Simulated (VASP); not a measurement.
Input of a VASP 6.6.1 run:

INCAR

```
SYSTEM = ZnSe
PREC     = Accurate       ! precision mode
ENCUT    = 400            ! plane-wave cutoff, eV
EDIFF    = 1E-6           ! SCF threshold, eV
ISMEAR   = 0              ! smearing method
SIGMA    = 0.02           ! smearing width, eV
LREAL    = .FALSE.        ! projectors in reciprocal space
LASPH    = .TRUE.         ! aspherical terms in the spheres
NELM     = 120            ! most SCF steps
ALGO     = Normal         ! electronic algorithm
ISIF     = 2              ! what is computed and relaxed
LWAVE    = .FALSE.        ! write WAVECAR
LCHARG   = .FALSE.        ! write CHGCAR
LDIPOL   = .TRUE.       
IDIPOL   = 3            
DIPOL    = 0.5 0.5 0.500
GGA      = PE             ! functional
IVDW     = 12             ! dispersion correction
NBANDS   = 16             ! bands
GGA_COMPAT= .FALSE.      
NELMDL   = -8
```

KPOINTS

```
Automatic mesh
0
G
  9 9 1
  0 0 0
```

POSCAR

```
ZnSe
1.0
    4.2030000000      0.0000000000      0.0000000000
   -2.1015000000      3.6399047721      0.0000000000
    0.0000000000      0.0000000000     28.0000000000
Zn Se
1 1
Direct
    0.3333333333      0.6666666667      0.5153035714
    0.6666666667      0.3333333333      0.4846964286
```

Potentials or basis: VASP PAW PBE potentials, release 64 (Zn, Se).

Run with:

```sh
$ cat potpaw_PBE.64/Zn/POTCAR potpaw_PBE.64/Se/POTCAR > POTCAR
$ mpirun -np 1 vasp_std > vasp.out
```

Estimate the band gap on the k mesh.

1.57 eV.

Predict the dispersion energy per atom.

-0.123 eV.

What does it give for the largest force?

1.363 eV/Å.

Forces on the atoms (eV/Å):
```
Zn   0.000  0.000 -1.363
Se   0.000  0.000  1.363
```

Run time: the PBE+D3(BJ) single point behind this (2 atoms in its input) needed 2.3 min on one MPI rank of Intel Xeon 8259CL. The host was shared with other jobs, which can slow a run.
